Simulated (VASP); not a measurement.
# Ta4C3 (P4mm) in VASP: a series of runs

Ta4C3 is run at these levels: PBEsol; tasks: single point.

Program: VASP 6.6.1. These are calculated values, not measurements. Logs are shortened: lines on timing, memory, paths and dates and some standing lists are left out, and cuts for length are marked.

## Step 1: The cell of the first run

Symmetry: P4mm, No. 99, tetragonal system. The conventional cell has a = 4.403 Å, b = 4.403 Å, c = 4.403 Å, α = 90.00°, β = 90.00°, γ = 90.00°. Ta (site symmetry 2mm) has 4 C at 2.09 to 2.31 Å within 2.8 Å. Within 2.9 Å of Ta (site symmetry 4mm) lie 4 C at 2.20 Å. Ta (site symmetry 4mm) has 6 C at 2.09 to 2.31 Å within 2.8 Å. Within 2.8 Å of C (site symmetry 2mm) lie 6 Ta at 2.09 to 2.31 Å. C (site symmetry 4mm) has 6 Ta at 2.09 to 2.31 Å within 2.8 Å.

## Step 2: Single point, PBEsol

Contents of INCAR:

```
ALGO = Normal
EDIFF = 1E-6
ENCUT = 520
GGA = PS
ISIF = 2
ISMEAR = 0
LASPH = True
LCHARG = True
LELF = True
LREAL = False
LVHAR = True
LWAVE = False
NBANDS = 37
NELM = 80
PREC = Accurate
SIGMA = 0.15
```

Contents of KPOINTS:

```
k-points
0
Gamma
  10 10 10
```

Contents of POSCAR:

```
Ta4C3
1.0
    4.4026021986      0.0000000000      0.0000000000
    0.0000000000      4.4026021986      0.0000000000
    0.0000000000      0.0000000000      4.4026021986
Ta C
4 3
Direct
    0.0000000000      0.5000000000      0.5000000000
    0.5000000000      0.0000000000      0.5000000000
    0.5000000000      0.5000000000      0.0000000000
    0.0000000000      0.0000000000      0.0000000000
    0.5000000000      0.0000000000     -0.0255530695
    0.0000000000      0.5000000000     -0.0255530695
    0.0000000000      0.0000000000      0.4744469305
```

Potentials or basis: VASP PAW PBE potentials, release 64 (Ta_pv, C).

Command:

```sh
> cat potpaw_PBE.64/Ta_pv/POTCAR potpaw_PBE.64/C/POTCAR > POTCAR
> mpirun -np 1 vasp_std > vasp.out
```

OUTCAR:

```text
EDIFF = 1E-6
   ENCUT = 520
   GGA = PS
   ISIF = 2
   ISMEAR = 0
   LASPH = True
   LREAL = False
   NELM = 80
   PREC = Accurate

 ion  position               nearest neighbor table
   1  0.000  0.500  0.500-   6 2.09   7 2.20   7 2.20   6 2.31   3 3.11   3 3.11   4 3.11   4 3.11
                             2 3.11   4 3.11   2 3.11   4 3.11   2 3.11   3 3.11   3 3.11   2 3.11
   2  0.500  0.000  0.500-   5 2.09   7 2.20   7 2.20   5 2.31   3 3.11   3 3.11   4 3.11   4 3.11
                             1 3.11   3 3.11   3 3.11   1 3.11   4 3.11   1 3.11   4 3.11   1 3.11
   3  0.500  0.500  0.000-   5 2.20   6 2.20   5 2.20   6 2.20   2 3.11   1 3.11   2 3.11   2 3.11
                             4 3.11   4 3.11   2 3.11   1 3.11   4 3.11   1 3.11   1 3.11   4 3.11
   4  0.000  0.000  0.000-   7 2.09   6 2.20   5 2.20   6 2.20   5 2.20   7 2.31   1 3.11   2 3.11
                             1 3.11   1 3.11   3 3.11   2 3.11   1 3.11   2 3.11   3 3.11   3 3.11
   5  0.500  0.000  0.974-   2 2.09   3 2.20   4 2.20   3 2.20   4 2.20   2 2.31
   6  0.000  0.500  0.974-   1 2.09   3 2.20   4 2.20   4 2.20   3 2.20   1 2.31
   7  0.000  0.000  0.474-   4 2.09   2 2.20   1 2.20   1 2.20   2 2.20   4 2.31

  LATTYP: Found a simple cubic cell.
 ALAT       =     4.4026021986

  Lattice vectors:

 A1 = (   4.4026021986,   0.0000000000,   0.0000000000)
 A2 = (   0.0000000000,   4.4026021986,   0.0000000000)
 A3 = (   0.0000000000,   0.0000000000,   4.4026021986)

Analysis of symmetry for initial positions (statically):
=====================================================================
 Subroutine PRICEL returns:
 Original cell was already a primitive cell.

 Routine SETGRP: Setting up the symmetry group for a
 simple cubic supercell.

 Subroutine GETGRP returns: Found  8 space group operations
 (whereof  8 operations were pure point group operations)
 out of a pool of 48 trial point group operations.

The static configuration has the point symmetry C_4v.

Analysis of symmetry for dynamics (positions and initial velocities):
=====================================================================
 Subroutine PRICEL returns:
 Original cell was already a primitive cell.

 Routine SETGRP: Setting up the symmetry group for a
 simple cubic supercell.

 Subroutine GETGRP returns: Found  8 space group operations
 (whereof  8 operations were pure point group operations)
 out of a pool of 48 trial point group operations.

The dynamic configuration has the point symmetry C_4v.

 Subroutine INISYM returns: Found  8 space group operations
 (whereof  8 operations are pure point group operations),
 and found     1 'primitive' translations

----------------------------------------------------------------------------------------

                                     Primitive cell

  volume of cell :      85.3352

  direct lattice vectors                    reciprocal lattice vectors
     4.402602199  0.000000000  0.000000000     0.227138396  0.000000000  0.000000000
     0.000000000  4.402602199  0.000000000     0.000000000  0.227138396  0.000000000
     0.000000000  0.000000000  4.402602199     0.000000000  0.000000000  0.227138396

  length of vectors
     4.402602199  4.402602199  4.402602199     0.227138396  0.227138396  0.227138396

  position of ions in fractional coordinates (direct lattice)
     0.000000000  0.500000000  0.500000000
     0.500000000  0.000000000  0.500000000
     0.500000000  0.500000000  0.000000000
     0.000000000  0.000000000  0.000000000
     0.500000000  0.000000000  0.974446931
     0.000000000  0.500000000  0.974446931
     0.000000000  0.000000000  0.474446931

  ion indices of the primitive-cell ions
   primitive index   ion index
                 1           1
                 2           2
                 3           3
                 4           4
                 5           5
                 6           6
                 7           7

----------------------------------------------------------------------------------------

 KPOINTS: k-points

Automatic generation of k-mesh.
 Grid dimensions read from file:
 generate k-points for:   10   10   10

 Generating k-lattice:

  Cartesian coordinates                     Fractional coordinates (reciprocal lattice)
     0.022713840  0.000000000  0.000000000     0.100000000  0.000000000  0.000000000
     0.000000000  0.022713840  0.000000000     0.000000000  0.100000000  0.000000000
     0.000000000  0.000000000  0.022713840     0.000000000  0.000000000  0.100000000

  Length of vectors
     0.022713840  0.022713840  0.022713840

  Shift w.r.t. Gamma in fractional coordinates (k-lattice)
     0.000000000  0.000000000  0.000000000

 Subroutine IBZKPT returns following result:
 ===========================================

 Found    126 irreducible k-points:

 Following reciprocal coordinates:
            Coordinates               Weight
  0.000000  0.000000  0.000000      1.000000
  0.100000  0.000000  0.000000      4.000000
  0.000000  0.000000  0.100000      2.000000
  0.200000  0.000000  0.000000      4.000000
  0.000000  0.000000  0.200000      2.000000
  0.300000  0.000000  0.000000      4.000000
[... 16 lines left out ...]
  0.500000  0.100000  0.000000      4.000000
  0.000000  0.500000  0.100000      4.000000
 [... further k-points ...]
   k-points           NKPTS =    126   k-points in BZ     NKDIM =    126   number of bands    NBANDS=     37
   number of dos      NEDOS =    301   number of ions     NIONS =      7
   total plane-waves  NPLWV =  46656
   dimension x,y,z NGX =    36 NGY =   36 NGZ =   36
   dimension x,y,z NGXF=    72 NGYF=   72 NGZF=   72
   ions per type =               4   3
   NGX,Y,Z   is equivalent  to a cutoff of  13.59, 13.59, 13.59 a.u.
   NGXF,Y,Z  is equivalent  to a cutoff of  27.19, 27.19, 27.19 a.u.
 SYSTEM =  unknown system
   PREC   = accura    normal or accurate (medium, high low for compatibility)
   ISTART =      0    job   : 0-new  1-cont  2-samecut
   ICHARG =      2    charge: 1-file 2-atom 10-const
   ISPIN  =      1    spin polarized calculation?
   LNONCOLLINEAR =      F non collinear calculations
   LSORBIT =      F    spin-orbit coupling
   LASPH  =      T    aspherical Exc in radial PAW
   ENCUT  =  520.0 eV  38.22 Ry    6.18 a.u.   8.19  8.19  8.19*2*pi/ulx,y,z
   NELM   =     80;   NELMIN=  2; NELMDL= -5     # of ELM steps
   EDIFF  = 0.1E-05   stopping-criterion for ELM
   LREAL  =      F    real-space projection
   EDIFFG = 0.1E-04   stopping-criterion for IOM
   NSW    =      0    number of steps for IOM
   IBRION =     -1    ionic relax: 0-MD 1-quasi-New 2-CG
   NFREE  =      0    steps in history (QN), initial steepest desc. (CG)
   ISIF   =      2    stress and relaxation
   ISYM   =      2    0-nonsym 1-usesym 2-fastsym
   POTIM  = 0.5000    time-step for ionic-motion
   TEBEG  =    0.0;   TEEND  =   0.0 temperature during run
   PSTRESS=    0.0 pullay stress
   NELECT =      56.0000    total number of electrons
   NUPDOWN=      -1.0000    fix difference up-down
   EMIN   =  10.00;   EMAX   =-10.00  energy-range for DOS
   EFERMI =   0.00;   METHOD = LEGACY
   ISMEAR =     0;   SIGMA  =   0.15  broadening in eV -4-tet -1-fermi 0-gaus
   EFERMI_NEDOS =   21; number of points for ismear=-14 and -15
   IALGO  =     38    algorithm
   IMIX   =      4    mixing-type and parameters
     AMIX     =   0.40;   BMIX     =  1.00
     AMIX_MAG =   1.60;   BMIX_MAG =  1.00
  volume/ion in A,a.u.               =      12.19        82.27
  Fermi-wavevector in a.u.,A,eV,Ry     =   1.422639  2.688398 27.536857  2.023902
  Thomas-Fermi vector in A             =   2.543321
   LORBIT       =      0    0 simple, 1 ext, 2 COOP (PROOUT), +10 PAW based schemes
   GGA     = PS    functional components
   LHFCALC =     F    Hartree Fock is set to
   AEXX    =    0.0000 exact exchange contribution
   IVDW    =     0    specifies the selected vdW correction
   LEPSILON=     F    determine dielectric tensor
   LRPA    =     F    only Hartree local field effects (RPA)
 non-spin polarized calculation
 Gauss-broadening in eV      SIGMA  =   0.15
  energy-cutoff  :      520.00
  volume of cell :       85.34
 maximum number of plane-waves:      2325
 NGX is ok and might be reduce to    36

 number of electron      56.0000020 magnetization

 Free energy of the ion-electron system (eV)
  ---------------------------------------------------
  ext. energy  EPLUGINS =         0.00000000
  ---------------------------------------------------
  free energy    TOTEN  =       -82.51271331 eV

  energy without entropy =      -82.46972305  energy(sigma->0) =      -82.49121818

 E-fermi :   7.1891     XC(G=0): -13.1058

 val. band max:        7.1861917514   @ k =   0.1000   0.4000   0.3000
 cond. band min:       7.1915569918   @ k =   0.1000   0.5000   0.2000
 fundamental gap:      0.0053652405
 Fermi energy:         7.1890706164

 k-point     1 :       0.0000    0.0000    0.0000
  band No.  band energies     occupation
      1     -28.0439      2.00000
      2     -28.0224      2.00000
      3     -28.0224      2.00000
      4     -27.3881      2.00000
      5     -27.3770      2.00000
      6     -27.3770      2.00000
[... 29 lines left out ...]
     36      11.0751      0.00000
     37      11.9465      0.00000

 k-point     2 :       0.1000    0.0000    0.0000
  band No.  band energies     occupation
      1     -28.0384      2.00000
      2     -28.0167      2.00000
      3     -28.0137      2.00000
      4     -27.3885      2.00000
      5     -27.3779      2.00000
      6     -27.3779      2.00000
[... 29 lines left out ...]
     36      11.2906      0.00000
     37      11.9190      0.00000
[... 838 lines left out ...]
     36      10.8112      0.00000
     37      11.1569      0.00000

 k-point    24 :       0.0000    0.5000    0.1000
  band No.  band energies     occupation
      1     -27.9850      2.00000
      2     -27.9522      2.00000
      3     -27.9301      2.00000
      4     -27.4328      2.00000
      5     -27.4107      2.00000
      6     -27.4046      2.00000
[... 29 lines left out ...]
     36      10.7655      0.00000
     37      11.3051      0.00000

 [... further k-points ...]

------------------------ aborting loop because EDIFF is reached ----------------------------------------

  FORCE on cell =-STRESS in cart. coord.  units (eV):
  Direction    XX          YY          ZZ          XY          YZ          ZX
  --------------------------------------------------------------------------------------
  -------------------------------------------------------------------------------------
  Total        0.2609896      0.2609896      3.0831447      0.0000000      0.0000000      0.0000000
  in kB        4.9001049      4.9001049     57.8863474      0.0000000      0.0000000      0.0000000
  external PRESSURE =      22.5621857 kB  Pullay stress =       0.0000000 kB

 VOLUME and BASIS-vectors are now :
 -----------------------------------------------------------------------------
  energy-cutoff  :      520.00
  volume of cell :       85.34
      direct lattice vectors                 reciprocal lattice vectors
     4.402602199  0.000000000  0.000000000     0.227138396  0.000000000  0.000000000
     0.000000000  4.402602199  0.000000000     0.000000000  0.227138396  0.000000000
     0.000000000  0.000000000  4.402602199     0.000000000  0.000000000  0.227138396

 POSITION                                       TOTAL-FORCE (eV/Angst)
 -----------------------------------------------------------------------------------
      0.00000      2.20130      2.20130         0.000000     -0.000000     -1.615607
      2.20130      0.00000      2.20130        -0.000000     -0.000000     -1.615607
      2.20130      2.20130      0.00000        -0.000000      0.000000     -0.335257
      0.00000      0.00000      0.00000        -0.000000     -0.000000     -1.222250
      2.20130      0.00000      4.29010        -0.000000     -0.000000      1.511532
      0.00000      2.20130      4.29010         0.000000     -0.000000      1.511532
      0.00000      0.00000      2.08880        -0.000000     -0.000000      1.765657
 -----------------------------------------------------------------------------------
    total drift:                                0.000000      0.000000     -0.000129

  FREE ENERGIE OF THE ION-ELECTRON SYSTEM (eV)
  ---------------------------------------------------
  free  energy   TOTEN  =       -82.5127133100 eV

  energy  without entropy=      -82.4697230463  energy(sigma->0) =      -82.49121818
```

Run time: 4.5 min. Hardware: 1 thread of Intel Xeon Platinum 8124M at 3.00GHz (Skylake/Cascade Lake), shared host; peak memory 0.42 GiB.

Results:

- Free energy: -82.5127 eV
- Pressure: 2.3 GPa
- Largest force: 1.766 eV/Å
- Band gap on the k mesh: zero (bands 28 and 29 overlap by 0.97 eV)

Forces on the atoms (eV/Å):
```
Ta   0.000  0.000 -1.616
Ta   0.000  0.000 -1.616
Ta   0.000  0.000 -0.335
Ta   0.000  0.000 -1.222
C    0.000  0.000  1.512
C    0.000  0.000  1.512
C    0.000  0.000  1.766
```

Stress tensor (GPa, compression positive):
```
0.49 0.00 0.00
0.00 0.49 0.00
0.00 0.00 5.79
```

Caveat: the cell differs from its parent crystal (all C atoms moved +0.113 Å, as atom 5 towards its neighbour atom 2 (Ta) at 2.201 Å); the stress differs along the axes, from 0 to 6 GPa; the PAW data sets were made with another functional, which shifts forces and pressure a little; spin-orbit coupling is left out, which moves the levels of the heavy elements.

## Step 3: Single point, PBEsol

Contents of INCAR:

```
SYSTEM = Ta4C3
ALGO     = Normal         ! electronic algorithm
EDIFF    = 1E-6           ! SCF threshold, eV
ENCUT    = 520            ! plane-wave cutoff, eV
GGA      = PS             ! functional
ISIF     = 2              ! what is computed and relaxed
ISMEAR   = 0              ! smearing method
LASPH    = .True.         ! aspherical terms in the spheres
LCHARG   = .False.        ! write CHGCAR
LREAL    = .False.        ! projectors in reciprocal space
LWAVE    = .False.        ! write WAVECAR
NBANDS   = 37             ! bands
NELM     = 60             ! most SCF steps
PREC     = Accurate       ! precision mode
SIGMA    = 0.15           ! smearing width, eV
```

Contents of KPOINTS:

```
k-points
0
Gamma
  10 10 10
  0 0 0
```

POSCAR: that of step 2 with these lines changed.

```diff
@@ -12,4 +12,4 @@
     0.0000000000      0.0000000000      0.0000000000
-    0.5000000000      0.0000000000     -0.0255530695
-    0.0000000000      0.5000000000     -0.0255530695
-    0.0000000000      0.0000000000      0.4744469305
+    0.5000000000      0.0000000000     -0.0085176898
+    0.0000000000      0.5000000000     -0.0085176898
+    0.0000000000      0.0000000000      0.4914823102
```

Potentials or basis: VASP PAW PBE potentials, release 64 (Ta_pv, C).

Command:

```sh
> cat potpaw_PBE.64/Ta_pv/POTCAR potpaw_PBE.64/C/POTCAR > POTCAR
> mpirun -np 1 vasp_std > vasp.out
```

Run time: 4.4 min. Hardware: 1 thread of Intel Xeon Platinum 8124M at 3.00GHz (Skylake/Cascade Lake), shared host; peak memory 0.42 GiB.

The run converged. Its results:

```yaml
Free_energy: -82.7495 eV
Pressure: 0.9 GPa
Largest_force: 0.585 eV/Å
Band_gap_on_the_k_mesh: zero (bands 28 and 29 overlap by 1.00 eV)
```

Forces on the atoms (eV/Å):
```
Ta   0.000  0.000 -0.528
Ta   0.000  0.000 -0.528
Ta   0.000  0.000 -0.116
Ta   0.000  0.000 -0.398
C    0.000  0.000  0.493
C    0.000  0.000  0.493
C    0.000  0.000  0.585
```

Stress tensor (GPa, compression positive):
```
0.70 0.00 0.00
0.00 0.70 0.00
0.00 0.00 1.28
```

Levels at points of the mesh, in eV from the Fermi level:
| k point | band 26 | band 27 | band 28 | band 29 | band 30 | band 31 |
| --- | --- | --- | --- | --- | --- | --- |
| (0.00, 0.00, 0.00) | -0.75 | -0.75 | -0.60 | -0.56 | -0.34 | -0.34 |
| (0.50, 0.00, 0.00) | -1.92 | -1.87 | 0.28 | 0.29 | 0.83 | 2.01 |
| (0.00, 0.00, 0.50) | -1.93 | -1.93 | 0.28 | 0.28 | 0.83 | 2.03 |
| (0.50, 0.50, 0.00) | -1.71 | -0.36 | -0.36 | 1.74 | 1.80 | 1.80 |
| (0.00, 0.50, 0.50) | -1.73 | -0.36 | -0.36 | 1.73 | 1.80 | 1.81 |
| (0.50, 0.50, 0.50) | -1.09 | -1.09 | -0.04 | 3.40 | 3.40 | 3.40 |

Caveat: the cell differs from its parent crystal (all C atoms moved +0.037 Å, as atom 5 towards its neighbour atom 2 (Ta) at 2.201 Å); the PAW data sets were made with another functional, which shifts forces and pressure a little; spin-orbit coupling is left out, which moves the levels of the heavy elements.
